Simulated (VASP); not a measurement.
# Ba2VReO6 (Fm-3m) in VASP: single point with r2SCAN

Aim: the single point of Ba2VReO6 with r2SCAN.

Everything below comes from runs of VASP 6.6.1. Logs are shortened: lines on timing, memory, paths and dates and some standing lists are left out, and cuts for length are marked.

**1. The cell of the first run**

It takes space group Fm-3m (No. 225, cubic). The conventional cell has a = 8.158 Å, b = 8.158 Å, c = 8.158 Å, α = 90.00°, β = 90.00°, γ = 90.00°. Re (site symmetry m-3m) has 6 O at 2.04 Å within 2.7 Å. Within 2.7 Å of V (site symmetry m-3m) lie 6 O at 2.04 Å. O (site symmetry 4mm) has 1 Re at 2.04 Å and 1 V at 2.04 Å within 2.7 Å. Within 3.8 Å of Ba (site symmetry -43m) lie 12 O at 2.88 Å and 4 Re at 3.53 Å and 4 V at 3.53 Å.

**2. Single point, r2SCAN**

Input file POSCAR:

```
Ba2VReO6
1.0
    0.0000000000      4.0787620000      4.0787620000
    4.0787620000      0.0000000000      4.0787620000
    4.0787620000      4.0787620000      0.0000000000
Re V O Ba
1 1 6 2
Direct
    0.0000000000      0.0000000000      0.0000000000
    0.5000000000      0.5000000000      0.5000000000
    0.7500000000      0.2500000000      0.2500000000
    0.2500000000      0.7500000000      0.2500000000
    0.2500000000      0.7500000000      0.7500000000
    0.7500000000      0.2500000000      0.7500000000
    0.2500000000      0.2500000000      0.7500000000
    0.7500000000      0.7500000000      0.2500000000
    0.2500000000      0.2500000000      0.2500000000
    0.7500000000      0.7500000000      0.7500000000
```

Input file INCAR.step1:

```
PREC = Accurate ; ENCUT = 660
ISMEAR = -5 ; SIGMA = 0.1
LREAL = False ; LASPH = True
NELM = 120 ; NBANDS = 53
GGA = PE ; ALGO = Normal
EDIFF = 1E-5 ; LWAVE = True
LCHARG = False ; GGA_COMPAT = False
```

Input file INCAR.step2:

```
PREC = Accurate ; ENCUT = 660
EDIFF = 1E-6 ; ISMEAR = -5
SIGMA = 0.1 ; LREAL = False
LASPH = True ; NELM = 120
ALGO = Normal ; ISIF = 2
LWAVE = False ; LCHARG = False
METAGGA = R2SCAN ; LMIXTAU = True
NBANDS = 53 ; ISTART = 1
GGA_COMPAT = False
```

Input file KPOINTS:

```
regular mesh
0
Gamma
  4 4 4
```

Potentials or basis: VASP PAW PBE potentials, release 64 (Re_sv_GW, V_sv, O, Ba_sv).

Started as:

```sh
$ cat potpaw_PBE.64/Re_sv_GW/POTCAR potpaw_PBE.64/V_sv/POTCAR potpaw_PBE.64/O/POTCAR potpaw_PBE.64/Ba_sv/POTCAR > POTCAR
$ cp INCAR.step1 INCAR
$ mpirun -np 1 vasp_std > vasp.out
$ cp INCAR.step2 INCAR
$ mpirun -np 1 vasp_std > vasp.out
```

OUTCAR:

```text
PREC = Accurate
   ENCUT = 660
   EDIFF = 1E-6
   ISMEAR = -5
   LREAL = False
   LASPH = True
   NELM = 120
   ISIF = 2
   METAGGA = R2SCAN
   ISTART = 1

 ion  position               nearest neighbor table
   1  0.000  0.000  0.000-   3 2.04   4 2.04   5 2.04   6 2.04   7 2.04   8 2.04  10 3.53  10 3.53
                            10 3.53   9 3.53   9 3.53   9 3.53  10 3.53   9 3.53
   2  0.500  0.500  0.500-   3 2.04   4 2.04   5 2.04   6 2.04   7 2.04   8 2.04   9 3.53   9 3.53
                             9 3.53  10 3.53  10 3.53  10 3.53  10 3.53   9 3.53
   3  0.750  0.250  0.250-   1 2.04   2 2.04   9 2.88  10 2.88  10 2.88   9 2.88
   4  0.250  0.750  0.250-   1 2.04   2 2.04   9 2.88  10 2.88   9 2.88  10 2.88
   5  0.250  0.750  0.750-   1 2.04   2 2.04  10 2.88   9 2.88   9 2.88  10 2.88
   6  0.750  0.250  0.750-   1 2.04   2 2.04  10 2.88   9 2.88  10 2.88   9 2.88
   7  0.250  0.250  0.750-   1 2.04   2 2.04   9 2.88   9 2.88  10 2.88  10 2.88
   8  0.750  0.750  0.250-   1 2.04   2 2.04  10 2.88  10 2.88   9 2.88   9 2.88
   9  0.250  0.250  0.250-   3 2.88   4 2.88   7 2.88   5 2.88   6 2.88   7 2.88   4 2.88   5 2.88
                             8 2.88   3 2.88   6 2.88   8 2.88   1 3.53   1 3.53   2 3.53   1 3.53
  10  0.750  0.750  0.750-   5 2.88   6 2.88   8 2.88   3 2.88   4 2.88   8 2.88   3 2.88   6 2.88
                             7 2.88   4 2.88   5 2.88   7 2.88   2 3.53   2 3.53   1 3.53   2 3.53

  LATTYP: Found a face centered cubic cell.
 ALAT       =     8.1575240000

  Lattice vectors:

 A1 = (   0.0000000000,   4.0787620000,   4.0787620000)
 A2 = (   4.0787620000,   0.0000000000,   4.0787620000)
 A3 = (   4.0787620000,   4.0787620000,   0.0000000000)

Analysis of symmetry for initial positions (statically):
=====================================================================
 Subroutine PRICEL returns:
 Original cell was already a primitive cell.

 Routine SETGRP: Setting up the symmetry group for a
 face centered cubic supercell.

 Subroutine GETGRP returns: Found 48 space group operations
 (whereof 48 operations were pure point group operations)
 out of a pool of 48 trial point group operations.

The static configuration has the point symmetry O_h .

Analysis of symmetry for dynamics (positions and initial velocities):
=====================================================================
 Subroutine PRICEL returns:
 Original cell was already a primitive cell.

 Routine SETGRP: Setting up the symmetry group for a
 face centered cubic supercell.

 Subroutine GETGRP returns: Found 48 space group operations
 (whereof 48 operations were pure point group operations)
 out of a pool of 48 trial point group operations.

The dynamic configuration has the point symmetry O_h .

 Subroutine INISYM returns: Found 48 space group operations
 (whereof 48 operations are pure point group operations),
 and found     1 'primitive' translations

----------------------------------------------------------------------------------------

                                     Primitive cell

  volume of cell :     135.7110

  direct lattice vectors                    reciprocal lattice vectors
     0.000000000  4.078762000  4.078762000    -0.122586216  0.122586216  0.122586216
     4.078762000  0.000000000  4.078762000     0.122586216 -0.122586216  0.122586216
     4.078762000  4.078762000  0.000000000     0.122586216  0.122586216 -0.122586216

  length of vectors
     5.768240538  5.768240538  5.768240538     0.212325555  0.212325555  0.212325555

  position of ions in fractional coordinates (direct lattice)
     0.000000000  0.000000000  0.000000000
     0.500000000  0.500000000  0.500000000
     0.750000000  0.250000000  0.250000000
     0.250000000  0.750000000  0.250000000
     0.250000000  0.750000000  0.750000000
     0.750000000  0.250000000  0.750000000
     0.250000000  0.250000000  0.750000000
     0.750000000  0.750000000  0.250000000
     0.250000000  0.250000000  0.250000000
     0.750000000  0.750000000  0.750000000

  ion indices of the primitive-cell ions
   primitive index   ion index
                 1           1
                 2           2
                 3           3
                 4           4
                 5           5
                 6           6
                 7           7
                 8           8
                 9           9
                10          10

----------------------------------------------------------------------------------------

 KPOINTS: regular mesh

Automatic generation of k-mesh.
 Grid dimensions read from file:
 generate k-points for:    4    4    4

 Generating k-lattice:

  Cartesian coordinates                     Fractional coordinates (reciprocal lattice)
    -0.030646554  0.030646554  0.030646554     0.250000000  0.000000000  0.000000000
     0.030646554 -0.030646554  0.030646554     0.000000000  0.250000000  0.000000000
     0.030646554  0.030646554 -0.030646554     0.000000000  0.000000000  0.250000000

  Length of vectors
     0.053081389  0.053081389  0.053081389

  Shift w.r.t. Gamma in fractional coordinates (k-lattice)
     0.000000000  0.000000000  0.000000000

 TETIRR: Found      9 inequivalent tetrahedra from      384

 Subroutine IBZKPT returns following result:
 ===========================================

 Found      8 irreducible k-points:

 Following reciprocal coordinates:
            Coordinates               Weight
  0.000000  0.000000  0.000000      1.000000
  0.250000  0.000000  0.000000      8.000000
  0.500000  0.000000  0.000000      4.000000
  0.250000  0.250000  0.000000      6.000000
  0.500000  0.250000  0.000000     24.000000
 -0.250000  0.250000  0.000000     12.000000
  0.500000  0.500000  0.000000      3.000000
 -0.250000  0.500000  0.250000      6.000000
   k-points           NKPTS =      8   k-points in BZ     NKDIM =      8   number of bands    NBANDS=     53
   number of dos      NEDOS =    301   number of ions     NIONS =     10
   total plane-waves  NPLWV = 110592
   dimension x,y,z NGX =    48 NGY =   48 NGZ =   48
   dimension x,y,z NGXF=    96 NGYF=   96 NGZF=   96
   ions per type =               1   1   6   2
   NGX,Y,Z   is equivalent  to a cutoff of  13.83, 13.83, 13.83 a.u.
   NGXF,Y,Z  is equivalent  to a cutoff of  27.67, 27.67, 27.67 a.u.
 SYSTEM =  unknown system
   PREC   = accura    normal or accurate (medium, high low for compatibility)
   ISTART =      1    job   : 0-new  1-cont  2-samecut
   ICHARG =      0    charge: 1-file 2-atom 10-const
   ISPIN  =      1    spin polarized calculation?
   LNONCOLLINEAR =      F non collinear calculations
   LSORBIT =      F    spin-orbit coupling
   LASPH  =      T    aspherical Exc in radial PAW
   ENCUT  =  660.0 eV  48.51 Ry    6.96 a.u.  12.08 12.08 12.08*2*pi/ulx,y,z
   NELM   =    120;   NELMIN=  2; NELMDL=  0     # of ELM steps
   EDIFF  = 0.1E-05   stopping-criterion for ELM
   LREAL  =      F    real-space projection
   EDIFFG = 0.1E-04   stopping-criterion for IOM
   NSW    =      0    number of steps for IOM
   IBRION =     -1    ionic relax: 0-MD 1-quasi-New 2-CG
   NFREE  =      0    steps in history (QN), initial steepest desc. (CG)
   ISIF   =      2    stress and relaxation
   ISYM   =      2    0-nonsym 1-usesym 2-fastsym
   POTIM  = 0.5000    time-step for ionic-motion
   TEBEG  =    0.0;   TEEND  =   0.0 temperature during run
   PSTRESS=    0.0 pullay stress
   NELECT =      84.0000    total number of electrons
   NUPDOWN=      -1.0000    fix difference up-down
   EMIN   =  10.00;   EMAX   =-10.00  energy-range for DOS
   EFERMI =   0.00;   METHOD = LEGACY
   ISMEAR =    -5;   SIGMA  =   0.10  broadening in eV -4-tet -1-fermi 0-gaus
   EFERMI_NEDOS =   21; number of points for ismear=-14 and -15
   IALGO  =     38    algorithm
   IMIX   =      4    mixing-type and parameters
     AMIX     =   0.40;   BMIX     =  1.00
     AMIX_MAG =   1.60;   BMIX_MAG =  1.00
  volume/ion in A,a.u.               =      13.57        91.58
  Fermi-wavevector in a.u.,A,eV,Ry     =   1.395178  2.636504 26.484028  1.946521
  Thomas-Fermi vector in A             =   2.518655
   LORBIT       =      0    0 simple, 1 ext, 2 COOP (PROOUT), +10 PAW based schemes
   METAGGA = R2SCAN    functional components
   LHFCALC =     F    Hartree Fock is set to
   AEXX    =    0.0000 exact exchange contribution
   IVDW    =     0    specifies the selected vdW correction
   LEPSILON=     F    determine dielectric tensor
   LRPA    =     F    only Hartree local field effects (RPA)
 non-spin polarized calculation
 Fermi weights with tetrahedron method with Bloechl corrections
  energy-cutoff  :      660.00
  volume of cell :      135.71
 maximum number of plane-waves:      5238
   NGX = 25   NGY = 25   NGZ = 25

 number of electron      83.9999992 magnetization

 Free energy of the ion-electron system (eV)
  ---------------------------------------------------
  ext. energy  EPLUGINS =         0.00000000
  ---------------------------------------------------
  free energy    TOTEN  =      -182.57117517 eV

  energy without entropy =     -182.57117517  energy(sigma->0) =     -182.57117517

 E-fermi :   5.9269     XC(G=0): -11.8652

 val. band max:        5.9026455137   @ k =   0.5000   0.0000   0.0000
 cond. band min:       5.8919010218   @ k =  -0.2500   0.2500   0.0000
 fundamental gap:     -0.0107444919
 Fermi energy:         5.9269435099

 k-point     1 :       0.0000    0.0000    0.0000
  band No.  band energies     occupation
      1     -78.1745      2.00000
      2     -62.6285      2.00000
      3     -39.2381      2.00000
      4     -39.2381      2.00000
      5     -39.2381      2.00000
      6     -35.3057      2.00000
[... 45 lines left out ...]
     52      10.3418      0.00000
     53      10.5293      0.00000

 k-point     2 :       0.2500    0.0000    0.0000
  band No.  band energies     occupation
      1     -78.1745      2.00000
      2     -62.6285      2.00000
      3     -39.2382      2.00000
      4     -39.2381      2.00000
      5     -39.2381      2.00000
      6     -35.3058      2.00000
[... 45 lines left out ...]
     52      10.7773      0.00000
     53      11.0170      0.00000

 k-point     3 :       0.5000    0.0000    0.0000
  band No.  band energies     occupation
      1     -78.1745      2.00000
      2     -62.6285      2.00000
      3     -39.2383      2.00000
      4     -39.2381      2.00000
      5     -39.2381      2.00000
      6     -35.3059      2.00000
[... 45 lines left out ...]
     52      11.0483      0.00000
     53      11.1873      0.00000

 k-point     4 :       0.2500    0.2500    0.0000
  band No.  band energies     occupation
      1     -78.1744      2.00000
      2     -62.6285      2.00000
      3     -39.2382      2.00000
      4     -39.2381      2.00000
      5     -39.2381      2.00000
      6     -35.3058      2.00000
[... 45 lines left out ...]
     52      11.1194      0.00000
     53      11.6261      0.00000

 k-point     5 :       0.5000    0.2500    0.0000
  band No.  band energies     occupation
      1     -78.1745      2.00000
      2     -62.6285      2.00000
      3     -39.2383      2.00000
      4     -39.2382      2.00000
      5     -39.2382      2.00000
      6     -35.3059      2.00000
[... 45 lines left out ...]
     52      11.1672      0.00000
     53      11.3949      0.00000

 k-point     6 :      -0.2500    0.2500    0.0000
  band No.  band energies     occupation
      1     -78.1745      2.00000
      2     -62.6285      2.00000
      3     -39.2383      2.00000
      4     -39.2382      2.00000
      5     -39.2381      2.00000
      6     -35.3059      2.00000
[... 45 lines left out ...]
     52      10.9052      0.00000
     53      11.6856      0.00000

 k-point     7 :       0.5000    0.5000    0.0000
  band No.  band energies     occupation
      1     -78.1744      2.00000
      2     -62.6285      2.00000
      3     -39.2383      2.00000
      4     -39.2382      2.00000
      5     -39.2382      2.00000
      6     -35.3059      2.00000
[... 45 lines left out ...]
     52      11.4299      0.00000
     53      11.7682      0.00000

 k-point     8 :      -0.2500    0.5000    0.2500
  band No.  band energies     occupation
      1     -78.1745      2.00000
      2     -62.6285      2.00000
      3     -39.2382      2.00000
      4     -39.2382      2.00000
      5     -39.2382      2.00000
      6     -35.3058      2.00000
[... 45 lines left out ...]
     52      11.1982      0.00000
     53      12.0288      0.00000

------------------------ aborting loop because EDIFF is reached ----------------------------------------

  FORCE on cell =-STRESS in cart. coord.  units (eV):
  Direction    XX          YY          ZZ          XY          YZ          ZX
  --------------------------------------------------------------------------------------
  -------------------------------------------------------------------------------------
  Total      -10.1495704    -10.1495704    -10.1495704      0.0000000     -0.0000000      0.0000000
  in kB     -119.8238182   -119.8238182   -119.8238182      0.0000000     -0.0000000      0.0000000
  external PRESSURE =    -119.8238182 kB  Pullay stress =       0.0000000 kB

 VOLUME and BASIS-vectors are now :
 -----------------------------------------------------------------------------
  energy-cutoff  :      660.00
  volume of cell :      135.71
      direct lattice vectors                 reciprocal lattice vectors
     0.000000000  4.078762000  4.078762000    -0.122586216  0.122586216  0.122586216
     4.078762000  0.000000000  4.078762000     0.122586216 -0.122586216  0.122586216
     4.078762000  4.078762000  0.000000000     0.122586216  0.122586216 -0.122586216

 POSITION                                       TOTAL-FORCE (eV/Angst)
 -----------------------------------------------------------------------------------
      0.00000      0.00000      0.00000        -0.000000      0.000000     -0.000000
      4.07876      4.07876      4.07876        -0.000000      0.000000     -0.000000
      2.03938      4.07876      4.07876        -0.159917      0.000000     -0.000000
      4.07876      2.03938      4.07876        -0.000000     -0.159917     -0.000000
      6.11814      4.07876      4.07876         0.159917      0.000000     -0.000000
      4.07876      6.11814      4.07876        -0.000000      0.159917     -0.000000
      4.07876      4.07876      2.03938        -0.000000      0.000000     -0.159917
      4.07876      4.07876      6.11814        -0.000000      0.000000      0.159917
      2.03938      2.03938      2.03938        -0.000000      0.000000      0.000000
      6.11814      6.11814      6.11814        -0.000000     -0.000000     -0.000000
 -----------------------------------------------------------------------------------
    total drift:                                0.000000     -0.000000     -0.000000

  FREE ENERGIE OF THE ION-ELECTRON SYSTEM (eV)
  ---------------------------------------------------
  free  energy   TOTEN  =      -182.5711751721 eV

  energy  without entropy=     -182.5711751721  energy(sigma->0) =     -182.57117517
```

Run time: 6.3 min. Hardware: 1 thread of Intel Xeon Platinum 8559C (Emerald Rapids), shared host; peak memory 0.41 GiB.

What came out:

- Free energy: -182.5712 eV
- Pressure: -12.0 GPa
- Band gap on the k mesh: zero (bands 42 and 43 overlap by 1.89 eV)

Caveat: the cell stands under tension; the PAW data sets were made with another functional, which shifts forces and pressure a little; spin-orbit coupling is left out, which moves the levels of the heavy elements; the run has no spin polarisation; semilocal functionals often make such compounds metallic where correlation or magnetic order opens a gap, which also shifts bond lengths; tetrahedron occupations give inexact forces and stress in metals.
